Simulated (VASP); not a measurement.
A run of VASP 6.6.1 is set up as follows.

INCAR

```
ALGO = Normal
EDIFF = 1E-6
ENCUT = 500
GGA = PE
GGA_COMPAT = F
ISIF = 2
ISMEAR = 0
LASPH = T
LCHARG = F
LREAL = F
LWAVE = F
NBANDS = 32
NELM = 120
PREC = Accurate
SIGMA = 0.2
```

KPOINTS

```
k-points
0
Gamma
  4 4 3
```

The input POSCAR:

```
GaP2
1.0
    4.5777106738     -0.0000000028      0.0000000000
   -2.2888553345      3.9644137361      0.0000000000
    0.0000000000      0.0000000000      5.1850027439
Ga P
2 4
Direct
    0.3333333333      0.6666666667      0.2500000000
    0.6666666667      0.3333333333      0.7500000000
    0.3333333333      0.6666666667      0.7500000000
    0.6666666667      0.3333333333      0.2500000000
    0.0000000000      0.0000000000      0.0000000000
    0.0000000000      0.0000000000      0.5000000000
```

Potentials or basis: VASP PAW PBE potentials, release 64 (Ga_d, P).

The run is started by

```bash
$ cat potpaw_PBE.64/Ga_d/POTCAR potpaw_PBE.64/P/POTCAR > POTCAR
$ mpirun -np 1 vasp_std > vasp.out
```

**Question.** Predict the band gap on the k mesh.

**Answer.** Zero (bands 23 and 24 overlap by 2.51 eV).

**Question.** What does it give for the pressure?

**Answer.** 0.4 GPa.

Caveat: the k points lie up to 0.40 Å⁻¹ apart, too coarse for converged energies and pressures of a metal.

Timing: the PBE single point behind this (6 atoms in its input) needed 25 s of wall time on one MPI rank of Intel Xeon 8481C. The host was shared, so the time is rough.
